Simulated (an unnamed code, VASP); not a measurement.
One calculation of Ga2Sb2CO, two programs

File INCAR:

```
  PREC = Accurate
  ENCUT = 520
  EDIFF = 1E-6
  ISMEAR = 0
  SIGMA = 0.1
  LREAL = False
  LASPH = True
  NELM = 120
  ALGO = Normal
  ISIF = 2
  LWAVE = False
  LCHARG = False
  LDIPOL = True
  IDIPOL = 3
  DIPOL = 0.5 0.5 0.352
  GGA = PE
  IVDW = 12
  NBANDS = 42
  GGA_COMPAT = False
  NELMDL = -8
```

File KPOINTS:

```
regular mesh
0
Gamma
  6 6 1
```

The input POSCAR:

```
Ga2Sb2CO
1.0
    4.3343814647      0.0000000000      0.0000000000
   -2.1671907324      3.7536844581      0.0000000000
    0.0000000000      0.0000000000     23.6197422994
Sb Ga O C
2 2 1 1
Direct
    0.0000000000      0.0000000000      0.1693498578
    0.3333333333      0.6666666667      0.3259656336
    0.3333333333      0.6666666667      0.2068080104
    0.6666666667      0.3333333333      0.3585874135
    1.3333333333      0.6666666667      0.5025347927
    1.3333333333      0.6666666667      0.5512228768
```

Input for the unnamed code:

```yaml
crystal:
  lattice:
    - [4.3343814647, 0.0, 0.0]
    - [-2.1671907324, 3.7536844581, 0.0]
    - [0.0, 0.0, 23.6197422994]
  atoms:
    - { symbol: Sb, position: [0.0, 0.0, 0.1693498578] }
    - { symbol: Ga, position: [0.3333333333, 0.6666666667, 0.2068080104] }
    - { symbol: Sb, position: [0.3333333333, 0.6666666667, 0.3259656336] }
    - { symbol: Ga, position: [0.6666666667, 0.3333333333, 0.3585874135] }
    - { symbol: O, position: [1.3333333333, 0.6666666667, 0.5025347927] }
    - { symbol: C, position: [1.3333333333, 0.6666666667, 0.5512228768] }
basis:
  ecutwfc: 420
kpoints:
  mp_grid: { grid: [6, 6, 1] }
hamiltonian:
  xc: pbe
  pseudopotentials: { kind: paw, paw: { folder: soft_1 } }
  dispersion: d3bj
scf:
  occupations: { method: gaussian, width: 0.1 }
output:
  forces: true
  eigenvalues: true
efield:
  axis: 3
  dipole_correction: true
  ramp_width: 0.04
```

Alike in both runs: task single point; functional PBE; dispersion D3(BJ); k mesh 6 × 6 × 1; occupations gaussian, width 0.1 eV; no spin polarisation.

|  | VASP | unnamed code |
| --- | --- | --- |
| version | VASP 6.6.1 | unnamed code |
| potentials or method | VASP PAW PBE potentials, release 64 (Sb_d_GW, Ga_d, O, C) | scalar-relativistic, plane waves, PAW |
| plane-wave cutoff (eV) | 520 | 420 |
| valence electrons in the cell | 66 | 66 |

|  | VASP | unnamed code | unnamed code less VASP |
| --- | --- | --- | --- |
| gap on the k mesh at the Fermi level (eV) | 0.03 | 0.03 | +0.001 |
| least direct gap on the mesh (eV) | 0.16 | 0.16 | +0.004 |
| rms of the force components (eV/Å) | 0.237 | 0.506 | +0.2682 |

One of these differences is far larger than is usual between the two programs; its cause wasn't traced.

Spin-orbit coupling is off throughout. Noted on VASP's run: the standard files for N, O and F lose accuracy on very short bonds.

Run times:

|  | unnamed code | VASP |
| --- | --- | --- |
| wall time | 14 s | not given |
| run on | 1 thread | 1 core |
| processor | Arm Neoverse V1 | Intel Xeon Platinum 8375C (Ice Lake) |
| launch command | `dft run input.yaml --threads 1 --pin off --max-ram 3072MiB --backend cpu --events-out ev --progress --plain --runs-dir out` | `mpirun -np 1 vasp_std > vasp.out` |

Each run was timed once on a shared host, so it is rough. A time includes anything else that the run computed. The unnamed code was a development build. These times show the scale of the cost.
